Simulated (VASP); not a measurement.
# W (Fm-3m) in VASP: single point with PBEsol

Aim: the single point of W with PBEsol.

Everything below comes from runs of VASP 6.6.1. Logs are shortened: lines on timing, memory, paths and dates and some standing lists are left out, and cuts for length are marked.

## 1. The cell of the first run

It takes space group Fm-3m (No. 225, cubic). Conventional cell: a = 3.997 Å, b = 3.997 Å, c = 3.997 Å, α = 90.00°, β = 90.00°, γ = 90.00°. W (site symmetry m-3m) has 12 W at 2.83 Å within 3.7 Å.

This isn't the form of W at room conditions, which is bcc.

## 2. Single point, PBEsol

File INCAR:

```
SYSTEM = W
PREC = Accurate
ENCUT = 500
EDIFF = 1E-6
ISMEAR = -1
SIGMA = 0.05
LREAL = .False.
LASPH = .True.
NELM = 120
ALGO = Normal
ISIF = 2
LWAVE = .False.
LCHARG = .False.
GGA = PS
NBANDS = 36
GGA_COMPAT = .False.
```

File KPOINTS:

```
Automatic mesh
0
Gamma
  6 6 6
  0 0 0
```

File POSCAR:

```
W
1.0
    3.9969119562      0.0000000000      0.0000000000
    0.0000000000      3.9969119562      0.0000000000
    0.0000000000      0.0000000000      3.9969119562
W
4
Direct
    0.0000000000      0.0000000000      0.0000000000
    0.0000000000      0.5000000000      0.5000000000
    0.5000000000      0.0000000000      0.5000000000
    0.5000000000      0.5000000000      0.0000000000
```

Potentials or basis: VASP PAW PBE potentials, release 64 (W_sv).

On the command line:

```console
> cat potpaw_PBE.64/W_sv/POTCAR > POTCAR
> mpirun -np 1 vasp_std > vasp.out
```

OUTCAR:

```text
SYSTEM = W
   PREC = Accurate
   ENCUT = 500
   EDIFF = 1E-6
   ISMEAR = -1
   LREAL = .False.
   LASPH = .True.
   NELM = 120
   ISIF = 2
   GGA = PS

 ion  position               nearest neighbor table
   1  0.000  0.000  0.000-   2 2.83   3 2.83   4 2.83   2 2.83   3 2.83   2 2.83   4 2.83   2 2.83
                             3 2.83   4 2.83   3 2.83   4 2.83
   2  0.000  0.500  0.500-   1 2.83   3 2.83   4 2.83   1 2.83   4 2.83   1 2.83   3 2.83   1 2.83
                             3 2.83   4 2.83   4 2.83   3 2.83
   3  0.500  0.000  0.500-   1 2.83   2 2.83   4 2.83   1 2.83   4 2.83   2 2.83   4 2.83   4 2.83
                             1 2.83   2 2.83   1 2.83   2 2.83
   4  0.500  0.500  0.000-   1 2.83   2 2.83   3 2.83   2 2.83   3 2.83   1 2.83   3 2.83   3 2.83
                             1 2.83   2 2.83   2 2.83   1 2.83

  LATTYP: Found a simple cubic cell.
 ALAT       =     3.9969119562

  Lattice vectors:

 A1 = (   3.9969119562,   0.0000000000,   0.0000000000)
 A2 = (   0.0000000000,   3.9969119562,   0.0000000000)
 A3 = (   0.0000000000,   0.0000000000,   3.9969119562)

Analysis of symmetry for initial positions (statically):
=====================================================================
 Subroutine PRICEL returns following result:

  LATTYP: Found a face centered cubic cell.
 ALAT       =     3.9969119562

  Lattice vectors:

 A1 = (   1.9984559781,  -1.9984559781,   0.0000000000)
 A2 = (   1.9984559781,   0.0000000000,   1.9984559781)
 A3 = (   0.0000000000,  -1.9984559781,   1.9984559781)

   4 primitive cells build up your supercell.

 Routine SETGRP: Setting up the symmetry group for a
 simple cubic supercell.

 Subroutine GETGRP returns: Found 48 space group operations
 (whereof 48 operations were pure point group operations)
 out of a pool of 48 trial point group operations.

The static configuration has the point symmetry O_h .

Analysis of symmetry for dynamics (positions and initial velocities):
=====================================================================
 Subroutine PRICEL returns following result:

  LATTYP: Found a face centered cubic cell.
 ALAT       =     3.9969119562

  Lattice vectors:

 A1 = (   1.9984559781,  -1.9984559781,   0.0000000000)
 A2 = (   1.9984559781,   0.0000000000,   1.9984559781)
 A3 = (   0.0000000000,  -1.9984559781,   1.9984559781)

   4 primitive cells build up your supercell.

 Routine SETGRP: Setting up the symmetry group for a
 simple cubic supercell.

 Subroutine GETGRP returns: Found 48 space group operations
 (whereof 48 operations were pure point group operations)
 out of a pool of 48 trial point group operations.

The dynamic configuration has the point symmetry O_h .

 Subroutine INISYM returns: Found 48 space group operations
 (whereof 48 operations are pure point group operations),
 and found     4 'primitive' translations

----------------------------------------------------------------------------------------

                                     Primitive cell

  volume of cell :      15.9630

  direct lattice vectors                    reciprocal lattice vectors
     1.998455978 -1.998455978  0.000000000     0.250193152 -0.250193152 -0.250193152
     1.998455978  0.000000000  1.998455978     0.250193152  0.250193152  0.250193152
     0.000000000 -1.998455978  1.998455978    -0.250193152 -0.250193152  0.250193152

  length of vectors
     2.826243548  2.826243548  2.826243548     0.433347251  0.433347251  0.433347251

  position of ions in fractional coordinates (direct lattice)
     0.000000000  0.000000000  0.000000000

  ion indices of the primitive-cell ions
   primitive index   ion index
                 1           1

----------------------------------------------------------------------------------------

 KPOINTS: Automatic mesh

Automatic generation of k-mesh.
 Grid dimensions read from file:
 generate k-points for:    6    6    6

 Generating k-lattice:

  Cartesian coordinates                     Fractional coordinates (reciprocal lattice)
     0.041698859  0.000000000  0.000000000     0.166666667  0.000000000  0.000000000
     0.000000000  0.041698859  0.000000000     0.000000000  0.166666667  0.000000000
     0.000000000  0.000000000  0.041698859     0.000000000  0.000000000  0.166666667

  Length of vectors
     0.041698859  0.041698859  0.041698859

  Shift w.r.t. Gamma in fractional coordinates (k-lattice)
     0.000000000  0.000000000  0.000000000

 Subroutine IBZKPT returns following result:
 ===========================================

 Found     20 irreducible k-points:

 Following reciprocal coordinates:
            Coordinates               Weight
  0.000000  0.000000  0.000000      1.000000
  0.166667  0.000000  0.000000      6.000000
  0.333333  0.000000  0.000000      6.000000
  0.500000  0.000000  0.000000      3.000000
  0.166667  0.166667  0.000000     12.000000
  0.333333  0.166667  0.000000     24.000000
[... 12 lines left out ...]
  0.500000  0.500000  0.333333      6.000000
  0.500000  0.500000  0.500000      1.000000
   k-points           NKPTS =     20   k-points in BZ     NKDIM =     20   number of bands    NBANDS=     36
   number of dos      NEDOS =    301   number of ions     NIONS =      4
   total plane-waves  NPLWV =  27000
   dimension x,y,z NGX =    30 NGY =   30 NGZ =   30
   dimension x,y,z NGXF=    60 NGYF=   60 NGZF=   60
   ions per type =               4
   NGX,Y,Z   is equivalent  to a cutoff of  12.48, 12.48, 12.48 a.u.
   NGXF,Y,Z  is equivalent  to a cutoff of  24.96, 24.96, 24.96 a.u.
 SYSTEM =  W
   PREC   = accura    normal or accurate (medium, high low for compatibility)
   ISTART =      0    job   : 0-new  1-cont  2-samecut
   ICHARG =      2    charge: 1-file 2-atom 10-const
   ISPIN  =      1    spin polarized calculation?
   LNONCOLLINEAR =      F non collinear calculations
   LSORBIT =      F    spin-orbit coupling
   LASPH  =      T    aspherical Exc in radial PAW
   ENCUT  =  500.0 eV  36.75 Ry    6.06 a.u.   7.29  7.29  7.29*2*pi/ulx,y,z
   NELM   =    120;   NELMIN=  2; NELMDL= -5     # of ELM steps
   EDIFF  = 0.1E-05   stopping-criterion for ELM
   LREAL  =      F    real-space projection
   EDIFFG = 0.1E-04   stopping-criterion for IOM
   NSW    =      0    number of steps for IOM
   IBRION =     -1    ionic relax: 0-MD 1-quasi-New 2-CG
   NFREE  =      0    steps in history (QN), initial steepest desc. (CG)
   ISIF   =      2    stress and relaxation
   ISYM   =      2    0-nonsym 1-usesym 2-fastsym
   POTIM  = 0.5000    time-step for ionic-motion
   TEBEG  =    0.0;   TEEND  =   0.0 temperature during run
   PSTRESS=    0.0 pullay stress
   NELECT =      56.0000    total number of electrons
   NUPDOWN=      -1.0000    fix difference up-down
   EMIN   =  10.00;   EMAX   =-10.00  energy-range for DOS
   EFERMI =   0.00;   METHOD = LEGACY
   ISMEAR =    -1;   SIGMA  =   0.05  broadening in eV -4-tet -1-fermi 0-gaus
   EFERMI_NEDOS =   21; number of points for ismear=-14 and -15
   IALGO  =     38    algorithm
   IMIX   =      4    mixing-type and parameters
     AMIX     =   0.40;   BMIX     =  1.00
     AMIX_MAG =   1.60;   BMIX_MAG =  1.00
  volume/ion in A,a.u.               =      15.96       107.72
  Fermi-wavevector in a.u.,A,eV,Ry     =   1.567038  2.961273 33.410586  2.455609
  Thomas-Fermi vector in A             =   2.669277
   LORBIT       =      0    0 simple, 1 ext, 2 COOP (PROOUT), +10 PAW based schemes
   GGA     = PS    functional components
   LHFCALC =     F    Hartree Fock is set to
   AEXX    =    0.0000 exact exchange contribution
   IVDW    =     0    specifies the selected vdW correction
   LEPSILON=     F    determine dielectric tensor
   LRPA    =     F    only Hartree local field effects (RPA)
 non-spin polarized calculation
  energy-cutoff  :      500.00
  volume of cell :       63.85
 maximum number of plane-waves:      1647
 NGX is ok and might be reduce to    30

 number of electron      55.9999982 magnetization

 Free energy of the ion-electron system (eV)
  ---------------------------------------------------
  ext. energy  EPLUGINS =         0.00000000
  ---------------------------------------------------
  free energy    TOTEN  =       -53.27408841 eV

  energy without entropy =      -53.23886307  energy(sigma->0) =      -53.25647574

 E-fermi :  10.7125     XC(G=0): -13.7106

 val. band max:       10.6962636270   @ k =   0.3333   0.3333   0.1667
 cond. band min:      10.7865585208   @ k =   0.5000   0.5000   0.3333
 fundamental gap:      0.0902948937
 Fermi energy:        10.7125307945

 k-point     1 :       0.0000    0.0000    0.0000
  band No.  band energies     occupation
      1     -62.8695      2.00000
      2     -62.7087      2.00000
      3     -62.7087      2.00000
      4     -62.7087      2.00000
      5     -27.6432      2.00000
      6     -27.6432      2.00000
[... 28 lines left out ...]
     35      16.7241      0.00000
     36      16.7241      0.00000

 k-point     2 :       0.1667    0.0000    0.0000
  band No.  band energies     occupation
      1     -62.8588      2.00000
      2     -62.7195      2.00000
      3     -62.7087      2.00000
      4     -62.7087      2.00000
      5     -27.5968      2.00000
      6     -27.5968      2.00000
[... 28 lines left out ...]
     35      15.7161      0.00000
     36      15.7161      0.00000

 k-point     3 :       0.3333    0.0000    0.0000
  band No.  band energies     occupation
      1     -62.8295      2.00000
      2     -62.7491      2.00000
      3     -62.7084      2.00000
      4     -62.7084      2.00000
      5     -27.4685      2.00000
      6     -27.4685      2.00000
[... 28 lines left out ...]
     35      13.9445      0.00000
     36      15.1564      0.00000

 k-point     4 :       0.5000    0.0000    0.0000
  band No.  band energies     occupation
      1     -62.7894      2.00000
      2     -62.7894      2.00000
      3     -62.7084      2.00000
      4     -62.7084      2.00000
      5     -27.2893      2.00000
      6     -27.2893      2.00000
[... 28 lines left out ...]
     35      14.4937      0.00000
     36      14.4937      0.00000

 k-point     5 :       0.1667    0.1667    0.0000
  band No.  band energies     occupation
      1     -62.8488      2.00000
      2     -62.7188      2.00000
      3     -62.7188      2.00000
      4     -62.7093      2.00000
      5     -27.5514      2.00000
      6     -27.5427      2.00000
[... 499 lines left out ...]
 k-point    18 :       0.5000    0.3333    0.3333
  band No.  band energies     occupation
      1     -62.7587      2.00000
      2     -62.7587      2.00000
      3     -62.7384      2.00000
      4     -62.7384      2.00000
      5     -27.6439      2.00000
      6     -27.6439      2.00000
[... 28 lines left out ...]
     35      15.6591      0.00000
     36      15.6769      0.00000

 k-point    19 :       0.5000    0.5000    0.3333
  band No.  band energies     occupation
      1     -62.7485      2.00000
      2     -62.7485      2.00000
      3     -62.7485      2.00000
      4     -62.7485      2.00000
      5     -27.6621      2.00000
      6     -27.6621      2.00000
[... 28 lines left out ...]
     35      15.3429      0.00000
     36      15.3429      0.00000

 k-point    20 :       0.5000    0.5000    0.5000
  band No.  band energies     occupation
      1     -62.7485      2.00000
      2     -62.7485      2.00000
      3     -62.7485      2.00000
      4     -62.7485      2.00000
      5     -27.7238      2.00000
      6     -27.7238      2.00000
[... 28 lines left out ...]
     35      15.9492      0.00000
     36      15.9492      0.00000

------------------------ aborting loop because EDIFF is reached ----------------------------------------

  FORCE on cell =-STRESS in cart. coord.  units (eV):
  Direction    XX          YY          ZZ          XY          YZ          ZX
  --------------------------------------------------------------------------------------
  -------------------------------------------------------------------------------------
  Total        0.2508372      0.2508372      0.2508372      0.0000000      0.0000000     -0.0000000
  in kB        6.2940307      6.2940307      6.2940307      0.0000000      0.0000000     -0.0000000
  external PRESSURE =       6.2940307 kB  Pullay stress =       0.0000000 kB

 VOLUME and BASIS-vectors are now :
 -----------------------------------------------------------------------------
  energy-cutoff  :      500.00
  volume of cell :       63.85
      direct lattice vectors                 reciprocal lattice vectors
     3.996911956  0.000000000  0.000000000     0.250193152  0.000000000  0.000000000
     0.000000000  3.996911956  0.000000000     0.000000000  0.250193152  0.000000000
     0.000000000  0.000000000  3.996911956     0.000000000  0.000000000  0.250193152

 POSITION                                       TOTAL-FORCE (eV/Angst)
 -----------------------------------------------------------------------------------
      0.00000      0.00000      0.00000         0.000000      0.000000     -0.000000
      0.00000      1.99846      1.99846        -0.000000      0.000000     -0.000000
      1.99846      0.00000      1.99846        -0.000000     -0.000000      0.000000
      1.99846      1.99846      0.00000         0.000000     -0.000000      0.000000
 -----------------------------------------------------------------------------------
    total drift:                                0.000000      0.000000     -0.000000

  FREE ENERGIE OF THE ION-ELECTRON SYSTEM (eV)
  ---------------------------------------------------
  free  energy   TOTEN  =       -53.2740884114 eV

  energy  without entropy=      -53.2388630703  energy(sigma->0) =      -53.25647574
```

Wall time 26 s (1 thread of Intel Xeon (Emerald Rapids), shared host); peak memory 0.18 GiB.

Results:

| Property | Result |
| --- | --- |
| Free energy | -53.2741 eV |
| Pressure | 0.6 GPa |
| Band gap on the k mesh | zero (bands 28 and 29 overlap by 3.09 eV) |

Caveat: the PAW data sets were made with another functional, which shifts forces and pressure a little; spin-orbit coupling is left out, which moves the levels of the heavy elements.

The gap in the log of VASP goes by the Fermi energy; the results here count the filled bands.